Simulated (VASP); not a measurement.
Write the native input for VASP 6.6.1 that does the following.

```
Task                   : single point
Functional             : PBE
Dispersion             : D3(BJ)
Potentials or basis    : VASP PAW PBE potentials, release 64 (Pb_d, F)
Cutoff                 : 600 eV
k mesh                 : 8 × 8 × 8
Occupations            : gaussian, width 0.02 eV
Spin                   : no spin polarisation
Dipole correction      : no
Further INCAR settings : ALGO = Normal; EDIFF = 1e-06; NBANDS = 21
```

The structure of PbF2 lies in POSCAR:

```
PbF2
1.0
    0.0000000000      2.8888969827      2.8888969827
    2.8888969827      0.0000000000      2.8888969827
    2.8888969827      2.8888969827      0.0000000000
Pb F
1 2
Direct
    0.0000000000      0.0000000000      0.0000000000
    0.2500000000      0.2500000000      0.2500000000
    0.7500000000      0.7500000000      0.7500000000
```

These files were run (other wordings do the same):

INCAR

```
SYSTEM = PbF2
PREC = Accurate ; ENCUT = 600
EDIFF = 1E-6 ; ISMEAR = 0
SIGMA = 0.02 ; LREAL = .False.
LASPH = .True. ; NELM = 120
ALGO = Normal ; ISIF = 2
LWAVE = .False. ; LCHARG = .True.
GGA = PE ; IVDW = 12
LELF = .True. ; LVHAR = .True.
NBANDS = 21 ; GGA_COMPAT = .False.
```

KPOINTS

```
regular mesh
0
Gamma
  8 8 8
  0 0 0
```

Potentials or basis: VASP PAW PBE potentials, release 64 (Pb_d, F).

Launch:

```sh
$ cat potpaw_PBE.64/Pb_d/POTCAR potpaw_PBE.64/F/POTCAR > POTCAR
$ mpirun -np 1 vasp_std > vasp.out
```

Results of the run:

The pressure is 8.0 GPa. The band gap on the k mesh is 4.39 eV (least direct gap 4.54 eV) and the dispersion energy per atom is -0.165 eV.

Caveat: the cell stands under pressure; spin-orbit coupling is left out, which moves the levels of the heavy elements.

Run time: 45 s on 1 thread of Intel Xeon 8481C, on a shared host, peak memory 0.22 GiB.
